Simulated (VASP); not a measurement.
# BaTiO3 (Pm-3m) in VASP: single point with r2SCAN

Aim: the single point of BaTiO3 with r2SCAN.

All numbers are computed with VASP 6.6.1; they aren't measurements. Logs are shortened: lines on timing, memory, paths and dates and some standing lists are left out, and cuts for length are marked.

## (1) The cell of the first run

The structure is cubic, space group Pm-3m (No. 221). Conventional cell: a = 3.994 Å, b = 3.994 Å, c = 3.994 Å, α = 90.00°, β = 90.00°, γ = 90.00°. Within 3.7 Å of Ba (site symmetry m-3m) lie 12 O at 2.82 Å and 8 Ti at 3.46 Å. Ti (site symmetry m-3m) has 6 O at 2.00 Å within 2.6 Å. Within 2.6 Å of O (site symmetry 4/mmm) lie 2 Ti at 2.00 Å.

## (2) Single point, r2SCAN

File POSCAR:

```
BaTiO3
1.0
    3.9939684617      0.0000000000      0.0000000000
    0.0000000000      3.9939684617      0.0000000000
    0.0000000000      0.0000000000      3.9939684617
Ba Ti O
1 1 3
Direct
    0.0000000000      0.0000000000      0.0000000000
    0.5000000000      0.5000000000      0.5000000000
    0.5000000000      0.5000000000      0.0000000000
    0.0000000000      0.5000000000      0.5000000000
    0.5000000000      0.0000000000      0.5000000000
```

File INCAR.step1:

```
SYSTEM = BaTiO3
  ALGO = Normal
  EDIFF = 1E-5
  ENCUT = 660
  GGA = PE
  GGA_COMPAT = .FALSE.
  ISMEAR = 0
  LASPH = .TRUE.
  LCHARG = .FALSE.
  LREAL = .FALSE.
  LWAVE = .TRUE.
  NBANDS = 28
  NELM = 120
  PREC = Accurate
  SIGMA = 0.02
```

File INCAR.step2:

```
SYSTEM = BaTiO3
  ALGO = Normal
  EDIFF = 1E-6
  ENCUT = 660
  GGA_COMPAT = .FALSE.
  ISIF = 2
  ISMEAR = 0
  ISTART = 1
  LASPH = .TRUE.
  LCHARG = .FALSE.
  LMIXTAU = .TRUE.
  LREAL = .FALSE.
  LWAVE = .FALSE.
  METAGGA = R2SCAN
  NBANDS = 28
  NELM = 120
  PREC = Accurate
  SIGMA = 0.02
```

File KPOINTS:

```
k-points
0
G
  8 8 8
  0 0 0
```

Potentials or basis: VASP PAW PBE potentials, release 64 (Ba_sv, Ti_sv, O).

Command:

```
$ cat potpaw_PBE.64/Ba_sv/POTCAR potpaw_PBE.64/Ti_sv/POTCAR potpaw_PBE.64/O/POTCAR > POTCAR
$ cp INCAR.step1 INCAR
$ mpirun -np 1 vasp_std > vasp.out
$ cp INCAR.step2 INCAR
$ mpirun -np 1 vasp_std > vasp.out
```

OUTCAR:

```text
SYSTEM = BaTiO3
   EDIFF = 1E-6
   ENCUT = 660
   ISIF = 2
   ISMEAR = 0
   ISTART = 1
   LASPH = .TRUE.
   LREAL = .FALSE.
   METAGGA = R2SCAN
   NELM = 120
   PREC = Accurate

 ion  position               nearest neighbor table
   1  0.000  0.000  0.000-   3 2.82   4 2.82   5 2.82   4 2.82   5 2.82   3 2.82   4 2.82   4 2.82
                             3 2.82   5 2.82   5 2.82   3 2.82   2 3.46   2 3.46   2 3.46   2 3.46
   2  0.500  0.500  0.500-   3 2.00   4 2.00   5 2.00   3 2.00   5 2.00   4 2.00   1 3.46   1 3.46
                             1 3.46   1 3.46   1 3.46   1 3.46   1 3.46   1 3.46
   3  0.500  0.500  0.000-   2 2.00   2 2.00   1 2.82   1 2.82   1 2.82   1 2.82
   4  0.000  0.500  0.500-   2 2.00   2 2.00   1 2.82   1 2.82   1 2.82   1 2.82
   5  0.500  0.000  0.500-   2 2.00   2 2.00   1 2.82   1 2.82   1 2.82   1 2.82

  LATTYP: Found a simple cubic cell.
 ALAT       =     3.9939684617

  Lattice vectors:

 A1 = (   3.9939684617,   0.0000000000,   0.0000000000)
 A2 = (   0.0000000000,   3.9939684617,   0.0000000000)
 A3 = (   0.0000000000,   0.0000000000,   3.9939684617)

Analysis of symmetry for initial positions (statically):
=====================================================================
 Subroutine PRICEL returns:
 Original cell was already a primitive cell.

 Routine SETGRP: Setting up the symmetry group for a
 simple cubic supercell.

 Subroutine GETGRP returns: Found 48 space group operations
 (whereof 48 operations were pure point group operations)
 out of a pool of 48 trial point group operations.

The static configuration has the point symmetry O_h .

Analysis of symmetry for dynamics (positions and initial velocities):
=====================================================================
 Subroutine PRICEL returns:
 Original cell was already a primitive cell.

 Routine SETGRP: Setting up the symmetry group for a
 simple cubic supercell.

 Subroutine GETGRP returns: Found 48 space group operations
 (whereof 48 operations were pure point group operations)
 out of a pool of 48 trial point group operations.

The dynamic configuration has the point symmetry O_h .

 Subroutine INISYM returns: Found 48 space group operations
 (whereof 48 operations are pure point group operations),
 and found     1 'primitive' translations

----------------------------------------------------------------------------------------

                                     Primitive cell

  volume of cell :      63.7109

  direct lattice vectors                    reciprocal lattice vectors
     3.993968462  0.000000000  0.000000000     0.250377540  0.000000000  0.000000000
     0.000000000  3.993968462  0.000000000     0.000000000  0.250377540  0.000000000
     0.000000000  0.000000000  3.993968462     0.000000000  0.000000000  0.250377540

  length of vectors
     3.993968462  3.993968462  3.993968462     0.250377540  0.250377540  0.250377540

  position of ions in fractional coordinates (direct lattice)
     0.000000000  0.000000000  0.000000000
     0.500000000  0.500000000  0.500000000
     0.500000000  0.500000000  0.000000000
     0.000000000  0.500000000  0.500000000
     0.500000000  0.000000000  0.500000000

  ion indices of the primitive-cell ions
   primitive index   ion index
                 1           1
                 2           2
                 3           3
                 4           4
                 5           5

----------------------------------------------------------------------------------------

 KPOINTS: k-points

Automatic generation of k-mesh.
 Grid dimensions read from file:
 generate k-points for:    8    8    8

 Generating k-lattice:

  Cartesian coordinates                     Fractional coordinates (reciprocal lattice)
     0.031297193  0.000000000  0.000000000     0.125000000  0.000000000  0.000000000
     0.000000000  0.031297193  0.000000000     0.000000000  0.125000000  0.000000000
     0.000000000  0.000000000  0.031297193     0.000000000  0.000000000  0.125000000

  Length of vectors
     0.031297193  0.031297193  0.031297193

  Shift w.r.t. Gamma in fractional coordinates (k-lattice)
     0.000000000  0.000000000  0.000000000

 Subroutine IBZKPT returns following result:
 ===========================================

 Found     35 irreducible k-points:

 Following reciprocal coordinates:
            Coordinates               Weight
  0.000000  0.000000  0.000000      1.000000
  0.125000  0.000000  0.000000      6.000000
  0.250000  0.000000  0.000000      6.000000
  0.375000  0.000000  0.000000      6.000000
  0.500000  0.000000  0.000000      3.000000
  0.125000  0.125000  0.000000     12.000000
[... 16 lines left out ...]
  0.375000  0.375000  0.125000     24.000000
  0.500000  0.375000  0.125000     24.000000
 [... further k-points ...]
   k-points           NKPTS =     35   k-points in BZ     NKDIM =     35   number of bands    NBANDS=     28
   number of dos      NEDOS =    301   number of ions     NIONS =      5
   total plane-waves  NPLWV =  46656
   dimension x,y,z NGX =    36 NGY =   36 NGZ =   36
   dimension x,y,z NGXF=    72 NGYF=   72 NGZF=   72
   ions per type =               1   1   3
   NGX,Y,Z   is equivalent  to a cutoff of  14.98, 14.98, 14.98 a.u.
   NGXF,Y,Z  is equivalent  to a cutoff of  29.97, 29.97, 29.97 a.u.
 SYSTEM =  BaTiO3
   PREC   = accura    normal or accurate (medium, high low for compatibility)
   ISTART =      1    job   : 0-new  1-cont  2-samecut
   ICHARG =      0    charge: 1-file 2-atom 10-const
   ISPIN  =      1    spin polarized calculation?
   LNONCOLLINEAR =      F non collinear calculations
   LSORBIT =      F    spin-orbit coupling
   LASPH  =      T    aspherical Exc in radial PAW
   ENCUT  =  660.0 eV  48.51 Ry    6.96 a.u.   8.37  8.37  8.37*2*pi/ulx,y,z
   NELM   =    120;   NELMIN=  2; NELMDL=  0     # of ELM steps
   EDIFF  = 0.1E-05   stopping-criterion for ELM
   LREAL  =      F    real-space projection
   EDIFFG = 0.1E-04   stopping-criterion for IOM
   NSW    =      0    number of steps for IOM
   IBRION =     -1    ionic relax: 0-MD 1-quasi-New 2-CG
   NFREE  =      0    steps in history (QN), initial steepest desc. (CG)
   ISIF   =      2    stress and relaxation
   ISYM   =      2    0-nonsym 1-usesym 2-fastsym
   POTIM  = 0.5000    time-step for ionic-motion
   TEBEG  =    0.0;   TEEND  =   0.0 temperature during run
   PSTRESS=    0.0 pullay stress
   NELECT =      40.0000    total number of electrons
   NUPDOWN=      -1.0000    fix difference up-down
   EMIN   =  10.00;   EMAX   =-10.00  energy-range for DOS
   EFERMI =   0.00;   METHOD = LEGACY
   ISMEAR =     0;   SIGMA  =   0.02  broadening in eV -4-tet -1-fermi 0-gaus
   EFERMI_NEDOS =   21; number of points for ismear=-14 and -15
   IALGO  =     38    algorithm
   IMIX   =      4    mixing-type and parameters
     AMIX     =   0.40;   BMIX     =  1.00
     AMIX_MAG =   1.60;   BMIX_MAG =  1.00
  volume/ion in A,a.u.               =      12.74        85.99
  Fermi-wavevector in a.u.,A,eV,Ry     =   1.401813  2.649043 26.736546  1.965081
  Thomas-Fermi vector in A             =   2.524637
   LORBIT       =      0    0 simple, 1 ext, 2 COOP (PROOUT), +10 PAW based schemes
   METAGGA = R2SCAN    functional components
   LHFCALC =     F    Hartree Fock is set to
   AEXX    =    0.0000 exact exchange contribution
   IVDW    =     0    specifies the selected vdW correction
   LEPSILON=     F    determine dielectric tensor
   LRPA    =     F    only Hartree local field effects (RPA)
 non-spin polarized calculation
 Gauss-broadening in eV      SIGMA  =   0.02
  energy-cutoff  :      660.00
  volume of cell :       63.71
 maximum number of plane-waves:      2469
 NGX is ok and might be reduce to    36

 number of electron      39.9999999 magnetization

 Free energy of the ion-electron system (eV)
  ---------------------------------------------------
  ext. energy  EPLUGINS =         0.00000000
  ---------------------------------------------------
  free energy    TOTEN  =       -74.24466799 eV

  energy without entropy =      -74.24466799  energy(sigma->0) =      -74.24466799

 E-fermi :   3.7464     XC(G=0): -11.9543

 val. band max:        3.5784066951   @ k =   0.5000   0.5000   0.5000
 cond. band min:       5.7293271346   @ k =   0.0000   0.0000   0.0000
 fundamental gap:      2.1509204395
 Fermi energy:         3.7463870855

 k-point     1 :       0.0000    0.0000    0.0000
  band No.  band energies     occupation
      1     -55.2731      2.00000
      2     -30.4349      2.00000
      3     -30.4349      2.00000
      4     -30.4349      2.00000
      5     -21.8757      2.00000
      6     -14.2957      2.00000
[... 20 lines left out ...]
     27       9.1914      0.00000
     28      11.9676      0.00000

 k-point     2 :       0.1250    0.0000    0.0000
  band No.  band energies     occupation
      1     -55.2730      2.00000
      2     -30.4438      2.00000
      3     -30.4346      2.00000
      4     -30.4346      2.00000
      5     -21.8565      2.00000
      6     -14.3040      2.00000
[... 20 lines left out ...]
     27       9.5104      0.00000
     28      12.3443      0.00000

 k-point     3 :       0.2500    0.0000    0.0000
  band No.  band energies     occupation
      1     -55.2726      2.00000
      2     -30.4650      2.00000
      3     -30.4339      2.00000
      4     -30.4339      2.00000
      5     -21.8096      2.00000
      6     -14.3739      2.00000
[... 20 lines left out ...]
     27      10.3565      0.00000
     28      12.6562      0.00000

 k-point     4 :       0.3750    0.0000    0.0000
  band No.  band energies     occupation
      1     -55.2722      2.00000
      2     -30.4860      2.00000
      3     -30.4332      2.00000
      4     -30.4332      2.00000
      5     -21.7615      2.00000
      6     -14.4846      2.00000
[... 20 lines left out ...]
     27      11.3725      0.00000
     28      12.5420      0.00000

 k-point     5 :       0.5000    0.0000    0.0000
  band No.  band energies     occupation
      1     -55.2720      2.00000
      2     -30.4947      2.00000
      3     -30.4329      2.00000
      4     -30.4329      2.00000
      5     -21.7413      2.00000
      6     -14.5363      2.00000
[... 20 lines left out ...]
     27      11.8748      0.00000
     28      12.4939      0.00000

 k-point     6 :       0.1250    0.1250    0.0000
  band No.  band energies     occupation
      1     -55.2728      2.00000
      2     -30.4437      2.00000
      3     -30.4432      2.00000
      4     -30.4343      2.00000
      5     -21.8383      2.00000
      6     -14.2977      2.00000
[... 463 lines left out ...]
      5     -21.7043      2.00000
      6     -14.1956      2.00000
[... 20 lines left out ...]
     27      12.3593      0.00000
     28      12.9032      0.00000

 k-point    22 :       0.5000    0.2500    0.1250
  band No.  band energies     occupation
      1     -55.2713      2.00000
      2     -30.4925      2.00000
      3     -30.4619      2.00000
      4     -30.4405      2.00000
      5     -21.6886      2.00000
      6     -14.2048      2.00000
[... 20 lines left out ...]
     27      12.6554      0.00000
     28      12.8474      0.00000

 k-point    23 :       0.3750    0.3750    0.1250
  band No.  band energies     occupation
      1     -55.2710      2.00000
      2     -30.4831      2.00000
      3     -30.4827      2.00000
      4     -30.4400      2.00000
      5     -21.6726      2.00000
      6     -14.0502      2.00000
[... 20 lines left out ...]
     27      12.5652      0.00000
     28      13.1896      0.00000

 k-point    24 :       0.5000    0.3750    0.1250
  band No.  band energies     occupation
      1     -55.2709      2.00000
      2     -30.4913      2.00000
      3     -30.4824      2.00000
      4     -30.4397      2.00000
      5     -21.6593      2.00000
      6     -14.0006      2.00000
[... 20 lines left out ...]
     27      12.4287      0.00000
     28      13.3393      0.00000

 [... further k-points ...]

------------------------ aborting loop because EDIFF is reached ----------------------------------------

  FORCE on cell =-STRESS in cart. coord.  units (eV):
  Direction    XX          YY          ZZ          XY          YZ          ZX
  --------------------------------------------------------------------------------------
  -------------------------------------------------------------------------------------
  Total        0.7191835      0.7191835      0.7191835     -0.0000000      0.0000000     -0.0000000
  in kB       18.0857449     18.0857449     18.0857449     -0.0000000      0.0000000     -0.0000000
  external PRESSURE =      18.0857449 kB  Pullay stress =       0.0000000 kB

 VOLUME and BASIS-vectors are now :
 -----------------------------------------------------------------------------
  energy-cutoff  :      660.00
  volume of cell :       63.71
      direct lattice vectors                 reciprocal lattice vectors
     3.993968462  0.000000000  0.000000000     0.250377540  0.000000000  0.000000000
     0.000000000  3.993968462  0.000000000     0.000000000  0.250377540  0.000000000
     0.000000000  0.000000000  3.993968462     0.000000000  0.000000000  0.250377540

 POSITION                                       TOTAL-FORCE (eV/Angst)
 -----------------------------------------------------------------------------------
      0.00000      0.00000      0.00000         0.000000      0.000000      0.000000
      1.99698      1.99698      1.99698         0.000000      0.000000      0.000000
      1.99698      1.99698      0.00000         0.000000      0.000000      0.000000
      0.00000      1.99698      1.99698         0.000000      0.000000      0.000000
      1.99698      0.00000      1.99698         0.000000      0.000000      0.000000
 -----------------------------------------------------------------------------------
    total drift:                                0.000000      0.000000      0.000000

  FREE ENERGIE OF THE ION-ELECTRON SYSTEM (eV)
  ---------------------------------------------------
  free  energy   TOTEN  =       -74.2446679895 eV

  energy  without entropy=      -74.2446679895  energy(sigma->0) =      -74.24466799
```

Run time: 4.2 min. Hardware: 1 thread of Intel Xeon 8481C, shared host; peak memory 0.27 GiB.

Results:

```yaml
Free_energy: -74.2447 eV
Pressure: 1.8 GPa
Band_gap_on_the_k_mesh: 2.15 eV (least direct gap 2.30 eV)
```

Caveat: the PAW data sets were made with another functional, which shifts forces and pressure a little; spin-orbit coupling is left out, which moves the levels of the heavy elements. A k mesh can miss the band edges.
